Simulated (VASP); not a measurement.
# Cr (P6_3/mmc) in VASP: further runs

The runs below take Cr through single point, with PBE.

Program: VASP 6.6.1. These are calculated values, not measurements. Logs are shortened: lines on timing, memory, paths and dates and some standing lists are left out, and cuts for length are marked.

## 1. The cell of the first run

Symmetry: P6_3/mmc, No. 194, hexagonal system. Conventional cell: a = 2.288 Å, b = 2.288 Å, c = 4.000 Å, α = 90.00°, β = 90.00°, γ = 120.00°. Cr (site symmetry -6m2) has 12 Cr at 2.29 to 2.40 Å within 3.0 Å.

## 2. Single point, PBE

The input, INCAR:

```
PREC = Accurate
ENCUT = 520
EDIFF = 1E-6
ISMEAR = -1
SIGMA = 0.1
LREAL = False
LASPH = True
NELM = 80
ALGO = Normal
ISIF = 2
LWAVE = False
LCHARG = False
GGA = PE
NBANDS = 19
```

The input, KPOINTS:

```
Automatic mesh
0
Gamma
  17 17 9
```

The input, POSCAR:

```
Cr
1.0
    2.2877056977      0.0000000000      0.0000000000
   -1.1438528488      1.9812112506      0.0000000000
    0.0000000000      0.0000000000      4.0001295577
Cr
2
Direct
    0.3333333333      0.6666666667      0.2500000000
    0.6666666667      0.3333333333      0.7500000000
```

Potentials or basis: VASP PAW PBE potentials, release 64 (Cr_pv).

On the command line:

```sh
cat potpaw_PBE.64/Cr_pv/POTCAR > POTCAR
mpirun -np 1 vasp_std > vasp.out
```

OUTCAR:

```text
PREC = Accurate
   ENCUT = 520
   EDIFF = 1E-6
   ISMEAR = -1
   LREAL = False
   LASPH = True
   NELM = 80
   ISIF = 2
   GGA = PE

 ion  position               nearest neighbor table
   1  0.333  0.667  0.250-   2 2.40   2 2.40   2 2.40   2 2.40   2 2.40   2 2.40
   2  0.667  0.333  0.750-   1 2.40   1 2.40   1 2.40   1 2.40   1 2.40   1 2.40

  LATTYP: Found a hexagonal cell.
 ALAT       =     2.2877056977
 C/A-ratio  =     1.7485332846

  Lattice vectors:

 A1 = (   2.2877056977,   0.0000000000,   0.0000000000)
 A2 = (  -1.1438528488,   1.9812112506,   0.0000000000)
 A3 = (   0.0000000000,   0.0000000000,   4.0001295577)

Analysis of symmetry for initial positions (statically):
=====================================================================
 Subroutine PRICEL returns:
 Original cell was already a primitive cell.

 Routine SETGRP: Setting up the symmetry group for a
 hexagonal supercell.

 Subroutine GETGRP returns: Found 24 space group operations
 (whereof 12 operations were pure point group operations)
 out of a pool of 24 trial point group operations.

The static configuration has the point symmetry D_3d.
 The point group associated with its full space group is D_6h.

Analysis of symmetry for dynamics (positions and initial velocities):
=====================================================================
 Subroutine PRICEL returns:
 Original cell was already a primitive cell.

 Routine SETGRP: Setting up the symmetry group for a
 hexagonal supercell.

 Subroutine GETGRP returns: Found 24 space group operations
 (whereof 12 operations were pure point group operations)
 out of a pool of 24 trial point group operations.

The dynamic configuration has the point symmetry D_3d.
 The point group associated with its full space group is D_6h.

 Subroutine INISYM returns: Found 24 space group operations
 (whereof 12 operations are pure point group operations),
 and found     1 'primitive' translations

----------------------------------------------------------------------------------------

                                     Primitive cell

  volume of cell :      18.1303

  direct lattice vectors                    reciprocal lattice vectors
     2.287705698  0.000000000  0.000000000     0.437119163  0.252370866  0.000000000
    -1.143852849  1.981211251  0.000000000     0.000000000  0.504741733  0.000000000
     0.000000000  0.000000000  4.000129558     0.000000000  0.000000000  0.249991903

  length of vectors
     2.287705698  2.287705698  4.000129558     0.504741733  0.504741733  0.249991903

[... 79 lines left out ...]
   NELM   =     80;   NELMIN=  2; NELMDL= -5     # of ELM steps
   EDIFF  = 0.1E-05   stopping-criterion for ELM
   LREAL  =      F    real-space projection
   EDIFFG = 0.1E-04   stopping-criterion for IOM
   NSW    =      0    number of steps for IOM
   IBRION =     -1    ionic relax: 0-MD 1-quasi-New 2-CG
   NFREE  =      0    steps in history (QN), initial steepest desc. (CG)
   ISIF   =      2    stress and relaxation
   ISYM   =      2    0-nonsym 1-usesym 2-fastsym
   POTIM  = 0.5000    time-step for ionic-motion
   TEBEG  =    0.0;   TEEND  =   0.0 temperature during run
   PSTRESS=    0.0 pullay stress
   NELECT =      24.0000    total number of electrons
   NUPDOWN=      -1.0000    fix difference up-down
   EMIN   =  10.00;   EMAX   =-10.00  energy-range for DOS
   EFERMI =   0.00;   METHOD = LEGACY
   ISMEAR =    -1;   SIGMA  =   0.10  broadening in eV -4-tet -1-fermi 0-gaus
   EFERMI_NEDOS =   21; number of points for ismear=-14 and -15
   IALGO  =     38    algorithm
   IMIX   =      4    mixing-type and parameters
     AMIX     =   0.40;   BMIX     =  1.00
     AMIX_MAG =   1.60;   BMIX_MAG =  1.00
  volume/ion in A,a.u.               =       9.07        61.17
  Fermi-wavevector in a.u.,A,eV,Ry     =   1.797533  3.396845 43.962131  3.231125
  Thomas-Fermi vector in A             =   2.858856
   LORBIT       =      0    0 simple, 1 ext, 2 COOP (PROOUT), +10 PAW based schemes
   GGA     = PE    functional components
   LHFCALC =     F    Hartree Fock is set to
   AEXX    =    0.0000 exact exchange contribution
   IVDW    =     0    specifies the selected vdW correction
   LEPSILON=     F    determine dielectric tensor
   LRPA    =     F    only Hartree local field effects (RPA)
 non-spin polarized calculation
  energy-cutoff  :      520.00
  volume of cell :       18.13
 maximum number of plane-waves:       513
 NGX is ok and might be reduce to    18

 number of electron      24.0000015 magnetization

 Free energy of the ion-electron system (eV)
  ---------------------------------------------------
  ext. energy  EPLUGINS =         0.00000000
  ---------------------------------------------------
  free energy    TOTEN  =       -16.69580516 eV

  energy without entropy =      -16.61158026  energy(sigma->0) =      -16.65369271

 E-fermi :  14.6162     XC(G=0): -15.1138

 val. band max:       14.6161161940   @ k =   0.1176   0.0588   0.3333
 cond. band min:      14.6183990004   @ k =   0.0588   0.0000   0.0000
 fundamental gap:      0.0022828064
 Fermi energy:        14.6162471445

 k-point     1 :       0.0000    0.0000    0.0000
  band No.  band energies     occupation
      1     -29.1364      2.00000
      2     -27.4415      2.00000
      3     -27.3446      2.00000
      4     -27.3446      2.00000
      5     -27.1821      2.00000
      6     -27.1821      2.00000
[... 505 lines left out ...]
      6     -27.5443      2.00000
[... 11 lines left out ...]
     18      22.4247      0.00000
     19      22.4267      0.00000

 [... further k-points ...]

------------------------ aborting loop because EDIFF is reached ----------------------------------------

  FORCE on cell =-STRESS in cart. coord.  units (eV):
  Direction    XX          YY          ZZ          XY          YZ          ZX
  --------------------------------------------------------------------------------------
  -------------------------------------------------------------------------------------
  Total       12.6892669     12.6892669     12.6297072      0.0000000     -0.0000000      0.0000000
  in kB     1121.3524008   1121.3524008   1116.0891048      0.0000000     -0.0000000      0.0000000
  external PRESSURE =    1119.5979688 kB  Pullay stress =       0.0000000 kB

 VOLUME and BASIS-vectors are now :
 -----------------------------------------------------------------------------
  energy-cutoff  :      520.00
  volume of cell :       18.13
      direct lattice vectors                 reciprocal lattice vectors
     2.287705698  0.000000000  0.000000000     0.437119163  0.252370866  0.000000000
    -1.143852849  1.981211251  0.000000000     0.000000000  0.504741733  0.000000000
     0.000000000  0.000000000  4.000129558     0.000000000  0.000000000  0.249991903

 POSITION                                       TOTAL-FORCE (eV/Angst)
 -----------------------------------------------------------------------------------
     -0.00000      1.32081      1.00003        -0.000000     -0.000000      0.000000
      1.14385      0.66040      3.00010         0.000000      0.000000      0.000000
 -----------------------------------------------------------------------------------
    total drift:                               -0.000000      0.000000     -0.000000

  FREE ENERGIE OF THE ION-ELECTRON SYSTEM (eV)
  ---------------------------------------------------
  free  energy   TOTEN  =       -16.6958051637 eV

  energy  without entropy=      -16.6115802638  energy(sigma->0) =      -16.65369271
```

Wall time 23 s (1 thread of Intel Xeon 6975P-C (Granite Rapids), shared host); peak memory 0.16 GiB.

What came out:

| Property | Result |
| --- | --- |
| Free energy | -16.6958 eV |
| Pressure | 112.0 GPa |
| Band gap on the k mesh | zero (band 12 reaches 16.04 eV, above the bottom of band 13 at 14.03 eV) |

Caveat: the run has no spin polarisation. Spin polarisation is off, so any magnetic state and its effect on volume and gap are missing.

## 3. Single point, PBE

This run uses another cell than the first one, of 10.02 Å³/atom, 1.105 times its volume.

The input, INCAR:

```
ALGO = Normal ; EDIFF = 1E-6
ENCUT = 520 ; GGA = PE
ISIF = 2 ; ISMEAR = -1
LASPH = T ; LCHARG = F
LREAL = F ; LWAVE = F
NBANDS = 19 ; NELM = 80
PREC = Accurate ; SIGMA = 0.1
```

The input, KPOINTS:

```
k-points
0
Gamma
  17 17 9
```

The input, POSCAR:

```
Cr
1.0
    2.3589526744      0.0000000000      0.0000000000
   -1.1794763372      2.0429129423      0.0000000000
    0.0000000000      0.0000000000      4.1581638924
Cr
2
Direct
    0.3333333333      0.6666666667      0.2500000000
    0.6666666667      0.3333333333      0.7500000000
```

Potentials or basis: VASP PAW PBE potentials, release 64 (Cr_pv).

On the command line:

```sh
cat potpaw_PBE.64/Cr_pv/POTCAR > POTCAR
mpirun -np 1 vasp_std > vasp.out
```

Wall time 28 s (1 thread of Intel Xeon 6975P-C (Granite Rapids), shared host); peak memory 0.16 GiB.

Results (log left out):

```yaml
Free_energy: -17.6857 eV
Pressure: 58.0 GPa
Band_gap_on_the_k_mesh: zero (band 12 reaches 14.12 eV, above the bottom of band 13 at 12.49 eV)
```

Stress tensor (GPa, compression positive):
```
58.03  0.00  0.00
 0.00 58.03  0.00
 0.00  0.00 57.84
```

Levels at points of the mesh, in eV from the Fermi level:
```
           k point  band 10  band 11  band 12  band 13  band 14  band 15
(0.00, 0.00, 0.00)    -0.52    -0.52    -0.06    -0.06     0.23     1.23
```

Caveat: the run has no spin polarisation.

## 4. Single point, PBE

The input, INCAR:

```
  PREC = Accurate
  ENCUT = 520
  EDIFF = 1E-6
  ISMEAR = -1
  SIGMA = 0.1
  LREAL = False
  LASPH = True
  NELM = 60
  ALGO = Normal
  ISIF = 2
  LWAVE = False
  LCHARG = False
  GGA = PE
  NBANDS = 19
```

The input, KPOINTS:

```
regular mesh
0
Gamma
  17 17 9
```

Edit POSCAR of step 3 so:

```diff
@@ -2,3 +2,3 @@
 1.0
-    2.3589526744      0.0000000000      0.0000000000
+    2.3589526743      0.0000000000      0.0000000000
    -1.1794763372      2.0429129423      0.0000000000
```

On the command line:

```sh
cat potpaw_PBE.64/Cr_pv/POTCAR > POTCAR
mpirun -np 1 vasp_std > vasp.out
```

Run time: 22 s. Hardware: 1 thread of Intel Xeon 6975P-C (Granite Rapids), shared host; peak memory 0.16 GiB.

The run converged. Its results:

```yaml
Free_energy: -17.6857 eV
Pressure: 58.0 GPa
Band_gap_on_the_k_mesh: zero (band 12 reaches 14.12 eV, above the bottom of band 13 at 12.49 eV)
```

Stress tensor (GPa, compression positive):
```
58.03  0.00  0.00
 0.00 58.03  0.00
 0.00  0.00 57.84
```

Levels at points of the mesh, in eV from the Fermi level:
```csv
k point,band 9,band 10,band 11,band 12,band 13,band 14,band 15,band 16
"(0.00, 0.00, 0.00)",-1.43,-0.52,-0.52,-0.06,-0.06,0.23,1.23,1.23
```

Caveat: the run has no spin polarisation.
